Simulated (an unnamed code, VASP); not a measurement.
Two plane-wave programs on ZrHSe2

```xyz
4
Lattice="3.7997 0.0000 0.0000 -1.8999 3.2907 0.0000 0.0000 0.0000 5.4974" Properties=species:S:1:pos:R:3 pbc="T T T"
Zr    0.0000    0.0000    0.0000
Se    0.0000    2.1938    1.5633
Se    1.8999    1.0969    3.9341
H     0.0000    0.0000    2.7487
```

Alike in both runs: functional PBE; dispersion D3(BJ); k mesh 6 × 6 × 4; occupations gaussian, width 0.1 eV; no spin polarisation.

The unnamed code relaxed the structure, and its values are those at the end. VASP's run is a single point on that final structure, the one shown.

|  | VASP | unnamed code |
| --- | --- | --- |
| version | VASP 6.6.1 | unnamed code |
| potentials or method | VASP PAW PBE potentials, release 64 (Zr_sv, Se, H) | scalar-relativistic, plane waves, PAW |
| plane-wave cutoff (eV) | 520 | 420 |
| valence electrons in the cell | 25 | 45 |

```tsv
	VASP	unnamed code	unnamed code less VASP
gap on the k mesh at the Fermi level (eV)	none	none	-
pressure (GPa)	0.1	0.0	-0.10
rms of the force components (eV/Å)	0.007	0.001	-0.0061
```

A gap of «none» marks a metal or a gap that the smearing closes. VASP's potentials hold 25 valence electrons a cell and the unnamed code's 45, so a difference there can come from the potentials and not from the codes.

Run times:

|  | unnamed code | VASP |
| --- | --- | --- |
| wall time | 8.1 s | not given |
| run on | 2 threads | 1 core |
| processor | Arm Neoverse V2 | Intel Xeon Platinum 8259CL (Skylake/Cascade Lake) |
| launch command | `dft run input.yaml --threads 2 --pin off --max-ram 5120MiB --backend cpu --events-out ev --progress --plain --runs-dir out` | `mpirun -np 1 vasp_std > vasp.out` |

Each time is that of a single run on a host shared with other jobs, which can slow it. The unnamed code's time covers its whole relaxation, of 6 steps. The unnamed code was a development build. These times show the scale of the cost.
